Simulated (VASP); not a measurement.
# Cu36Si (a cell with a defect) in VASP: further runs

The runs below take Cu36Si (a cell with a defect) through single point, with PBE.

Everything below comes from runs of VASP 6.6.1. Logs are shortened: lines on timing, memory, paths and dates and some standing lists are left out, and cuts for length are marked.

## Step 1: The cell of the first run

The cell holds a defect, 37 atoms: a = 7.701 Å, b = 7.701 Å, c = 10.268 Å, α = 60.00°, β = 60.00°, γ = 60.00°.

## Step 2: Single point, PBE

Input file INCAR:

```
  PREC = Accurate
  ENCUT = 520
  EDIFF = 1E-6
  ISMEAR = 1
  SIGMA = 0.1
  LREAL = Auto
  LASPH = T
  NELM = 60
  ALGO = Normal
  ISIF = 2
  LWAVE = F
  LCHARG = F
  GGA = PE
  NBANDS = 224
  LUSENCCL = F
```

Input file KPOINTS:

```
Automatic mesh
0
Gamma
  3 3 2
```

Input file POSCAR:

```
Cu36Si
1.0
    0.0000000000      5.4455251000      5.4455251000
    5.4455251000      0.0000000000      5.4455251000
    7.2607001300      7.2607001300      0.0000000000
Cu Si
36 1
Direct
   -0.0100137267     -0.0086061489      0.0043977853
   -0.0029302959     -0.0015491619      0.2540996002
   -0.0034369505     -0.0020216599      0.4992137032
   -0.0030134835     -0.0015910311      0.7439727441
   -0.0035747700      0.3240120039      0.0049465615
   -0.0184979406      0.3436259985      0.2538784094
    0.0028983431      0.3296960288      0.5008169921
   -0.0006714688      0.3261926935      0.7531239966
    0.0395779096      0.6553319348     -0.0291898159
    0.0121619125      0.6608907192      0.2544889566
   -0.0141772370      0.6618315835      0.5072515645
   -0.0252905822      0.6573859149      0.7651959729
    0.3226047934     -0.0021802305      0.0049544120
    0.3422489963     -0.0171203875      0.2538817837
    0.3282941438      0.0042780080      0.5008260822
    0.3247743730      0.0007268353      0.7531298500
    0.3265330647      0.3279404589      0.0078138470
    0.3271502688      0.3285229555      0.2509996236
    0.3318482546      0.3332503233      0.5035540560
    0.3265518875      0.3279337561      0.7621990167
    0.3351605156      0.6651277762     -0.0008922005
    0.3148852440      0.6697722319      0.2486519850
    0.2793110806      0.6762312968      0.5384847783
    0.3474059829      0.6689114334      0.7442323610
    0.6539171952      0.0409588600     -0.0291508389
    0.6594993934      0.0135137565      0.2545023850
    0.6604152830     -0.0127673638      0.5072699511
    0.6559574943     -0.0239062345      0.7652256532
    0.6637235039      0.3365478932     -0.0008811822
    0.6683892615      0.3162513198      0.2486463382
    0.6748330845      0.2807076401      0.5385406958
    0.6675033047      0.3488005225      0.7442707870
    0.6588393101      0.6602397260      0.0140402438
    0.7456313074      0.7469747959      0.1691626121
    0.6622988479      0.6636764928      0.4863922124
    0.6617862252      0.6631879265      0.7526316198
    0.5583680993      0.5596946932      0.3553053361
```

Potentials or basis: VASP PAW PBE potentials, release 64 (Cu, Si).

Started as:

```bash
> cat potpaw_PBE.64/Cu/POTCAR potpaw_PBE.64/Si/POTCAR > POTCAR
> mpirun -np 1 vasp_std > vasp.out
```

OUTCAR:

```text
PREC = Accurate
   ENCUT = 520
   EDIFF = 1E-6
   ISMEAR = 1
   LREAL = Auto
   LASPH = T
   NELM = 60
   ISIF = 2
   GGA = PE

 ion  position               nearest neighbor table
   1  0.990  0.991  0.004-  26 2.56  10 2.56  16 2.58   8 2.58  29 2.59  21 2.59  13 2.59   5 2.59
                            25 2.60   9 2.60   2 2.62   4 2.62  34 2.67
   2  0.997  0.998  0.254-  30 2.49  22 2.49   3 2.51  13 2.53   5 2.53  10 2.54  26 2.54  11 2.60
                            27 2.60   6 2.60  14 2.60   1 2.62
   3  0.997  0.998  0.499-  31 2.35  23 2.35   2 2.51   4 2.52   7 2.59  15 2.59  27 2.59  11 2.59
                             6 2.59  14 2.59  12 2.68  28 2.68
   4  0.997  0.998  0.744-   9 2.50  25 2.50   3 2.52   7 2.53  15 2.53  16 2.58   8 2.58  12 2.61
                            28 2.61   1 2.62  32 2.62  24 2.62
   5  0.996  0.324  0.005-  13 2.51  30 2.52  12 2.52  20 2.52   2 2.53  29 2.55   9 2.57   8 2.57
                            17 2.57   6 2.58   1 2.59  33 2.60
   6  0.982  0.344  0.254-  30 2.55   7 2.57  10 2.57   5 2.58  18 2.59   3 2.59  17 2.59   2 2.60
                            34 2.63  31 2.68   9 2.68  37 2.72  14 2.78
   7  0.003  0.330  0.501-  15 2.51   4 2.53  11 2.53  18 2.53  10 2.54  32 2.54  31 2.55  19 2.56
                             8 2.56   6 2.57   3 2.59  35 2.60
   8  0.999  0.326  0.753-  16 2.51  32 2.52  12 2.52  29 2.56  11 2.56  19 2.56   7 2.56   5 2.57
                            20 2.57   1 2.58   4 2.58  36 2.60
   9  0.040  0.655  0.971-  34 2.24  24 2.35  17 2.39  12 2.39  21 2.48   4 2.50   5 2.57   1 2.60
[... 43 lines left out ...]
  31  0.675  0.281  0.539-  37 2.16  28 2.34   3 2.35  32 2.39  27 2.50  20 2.51   7 2.55  19 2.65
                             6 2.68  35 2.68
  32  0.668  0.349  0.744-  25 2.35  31 2.39  36 2.44  24 2.47   8 2.52   7 2.54  35 2.55  29 2.56
                            20 2.62   4 2.62  17 2.67
  33  0.659  0.660  0.014-  34 2.45  28 2.50  12 2.50  22 2.54  30 2.54  21 2.55  29 2.55   5 2.60
                            13 2.60  36 2.66  25 2.72   9 2.72  37 2.94
  34  0.746  0.747  0.169-  37 2.09   9 2.24  25 2.24  10 2.30  26 2.30  33 2.45   6 2.63  14 2.63
                             1 2.67  35 2.77
  35  0.662  0.664  0.486-  37 2.43  24 2.55  32 2.55  26 2.55  10 2.55  11 2.60  27 2.60   7 2.60
                            15 2.60  31 2.68  23 2.68  36 2.73  34 2.77
  36  0.662  0.663  0.753-  32 2.44  24 2.44  28 2.45  12 2.45  27 2.51  11 2.51  21 2.52  29 2.52
                             8 2.60  16 2.60  33 2.66  35 2.73
  37  0.558  0.560  0.355-  34 2.09  31 2.16  23 2.16  30 2.23  22 2.23  35 2.43  19 2.48   6 2.72
                            14 2.72  33 2.94

  LATTYP: Found a base centered monoclinic cell.
 ALAT       =    13.3387578765
 B/A-ratio  =     0.5773502692
 C/A-ratio  =     0.7698003586
 COS(beta)  =    -0.5773502692

  Lattice vectors:

 A1 = (   0.0000000000,  -5.4455251000,  -5.4455251000)
 A2 = (  -5.4455251000,   0.0000000000,  -5.4455251000)
 A3 = (   7.2607001300,   7.2607001300,   0.0000000000)

Analysis of symmetry for initial positions (statically):
=====================================================================
[... 197 lines left out ...]
   IMIX   =      4    mixing-type and parameters
     AMIX     =   0.40;   BMIX     =  1.00
     AMIX_MAG =   1.60;   BMIX_MAG =  1.00
  volume/ion in A,a.u.               =      11.64        78.54
  Fermi-wavevector in a.u.,A,eV,Ry     =   1.597345  3.018545 34.715430  2.551512
  Thomas-Fermi vector in A             =   2.694966
   LORBIT       =      0    0 simple, 1 ext, 2 COOP (PROOUT), +10 PAW based schemes
   GGA     = PE    functional components
   LHFCALC =     F    Hartree Fock is set to
   AEXX    =    0.0000 exact exchange contribution
   IVDW    =     0    specifies the selected vdW correction
   LEPSILON=     F    determine dielectric tensor
   LRPA    =     F    only Hartree local field effects (RPA)
 non-spin polarized calculation
 Methfessel and Paxton  Order N= 1 SIGMA  =   0.10
  energy-cutoff  :      520.00
  volume of cell :      430.61
 maximum number of plane-waves:     11618
 NGX is ok and might be reduce to    60

 number of electron     400.0000041 magnetization

 Free energy of the ion-electron system (eV)
  ---------------------------------------------------
  ext. energy  EPLUGINS =         0.00000000
  ---------------------------------------------------
  free energy    TOTEN  =      -136.81423127 eV

  energy without entropy =     -136.81079163  energy(sigma->0) =     -136.81308473

 E-fermi :   7.9419     XC(G=0): -12.7807

 val. band max:        7.9294042801   @ k =   0.0000  -0.3333   0.5000
 cond. band min:       7.9672865195   @ k =  -0.3333   0.3333   0.0000
 fundamental gap:      0.0378822394
 Fermi energy:         7.9418954649

 k-point     1 :       0.0000    0.0000    0.0000
  band No.  band energies     occupation
      1      -2.6859      2.00000
      2      -0.7605      2.00000
      3       0.3317      2.00000
      4       0.9081      2.00000
      5       1.1226      2.00000
      6       1.2581      2.00000
[... 2139 lines left out ...]
    211       9.6615     -0.00000
    212       9.7400     -0.00000
 [bands above 212 left out]

------------------------ aborting loop because EDIFF is reached ----------------------------------------

  FORCE on cell =-STRESS in cart. coord.  units (eV):
  Direction    XX          YY          ZZ          XY          YZ          ZX
  --------------------------------------------------------------------------------------
  -------------------------------------------------------------------------------------
  Total       23.0650211     23.0659693     21.9044475      1.9977676     -3.4831662     -3.4816868
  in kB       85.8176096     85.8211378     81.4994843      7.4330579    -12.9597540    -12.9542494
  external PRESSURE =      84.3794106 kB  Pullay stress =       0.0000000 kB

 VOLUME and BASIS-vectors are now :
 -----------------------------------------------------------------------------
  energy-cutoff  :      520.00
  volume of cell :      430.61
      direct lattice vectors                 reciprocal lattice vectors
     0.000000000  5.445525100  5.445525100    -0.091818510  0.091818510  0.091818510
     5.445525100  0.000000000  5.445525100     0.091818510 -0.091818510  0.091818510
     7.260700130  7.260700130  0.000000000     0.068863882  0.068863882 -0.068863882

 POSITION                                       TOTAL-FORCE (eV/Angst)
 -----------------------------------------------------------------------------------
      5.43059      5.42293     10.78966         0.001262      0.001527      0.001643
      7.28203      7.27451     10.86666         0.000086     -0.000162     -0.001413
      9.05916      9.05145     10.86133         0.000582      0.001413      0.001153
     10.83862     10.83088     10.86598        -0.001620     -0.001896     -0.002301
      1.80033      5.46197      7.19047         0.001398      0.000283     -0.001372
      3.71456      7.18813      7.21602        -0.000402      0.000297      0.000682
[... 29 lines left out ...]
      9.07604      9.06841      7.21518        -0.001532     -0.001735     -0.000070
      5.62760      5.62037      6.08844         0.004238      0.004607      0.007741
 -----------------------------------------------------------------------------------
    total drift:                               -0.002694      0.002489     -0.002654

  FREE ENERGIE OF THE ION-ELECTRON SYSTEM (eV)
  ---------------------------------------------------
  free  energy   TOTEN  =      -136.8142312719 eV

  energy  without entropy=     -136.8107916344  energy(sigma->0) =     -136.81308473
```

It took 8.8 min on 1 × NVIDIA H100 80GB with 1 thread of AMD EPYC 7R13 (Zen 3), shared host; peak memory 2 GiB.

Results:

```yaml
Free_energy: -136.8142 eV
Pressure: 8.4 GPa
Largest_force: 0.016 eV/Å
Band_gap_on_the_k_mesh: zero (bands 200 and 201 overlap by 0.45 eV)
```

Forces on the atoms (eV/Å):
```
Cu   0.001  0.002  0.002
Cu   0.000  0.000 -0.001
Cu   0.001  0.001  0.001
Cu  -0.002 -0.002 -0.002
Cu   0.001  0.000 -0.001
Cu   0.000  0.000  0.001
Cu   0.000  0.002  0.000
Cu  -0.002  0.001  0.003
Cu   0.005 -0.002 -0.002
Cu  -0.001 -0.001  0.002
Cu   0.000 -0.003 -0.001
Cu  -0.001  0.001  0.004
Cu   0.000  0.002 -0.002
Cu   0.000 -0.001  0.001
Cu   0.001  0.000  0.000
Cu   0.001 -0.002  0.003
Cu   0.001  0.001 -0.003
Cu  -0.001 -0.001 -0.003
Cu  -0.001 -0.001 -0.003
Cu  -0.001 -0.002  0.001
Cu   0.001  0.003 -0.001
Cu   0.002 -0.011 -0.006
Cu   0.012 -0.001 -0.007
Cu   0.000 -0.002  0.000
Cu  -0.003  0.005 -0.002
Cu  -0.001 -0.001  0.003
Cu  -0.004  0.000 -0.001
Cu   0.001 -0.001  0.004
Cu   0.003  0.001 -0.001
Cu  -0.012  0.002 -0.006
Cu  -0.002  0.011 -0.007
Cu  -0.002  0.000  0.000
Cu   0.000  0.001  0.000
Cu  -0.005 -0.006  0.014
Cu   0.002  0.001  0.004
Cu  -0.002 -0.002  0.000
Si   0.004  0.005  0.008
```

Caveat: the k points lie up to 0.37 Å⁻¹ apart.

(Part 1 of 2 ends here.)

The gap in the log of VASP goes by the Fermi energy; the results here count the filled bands.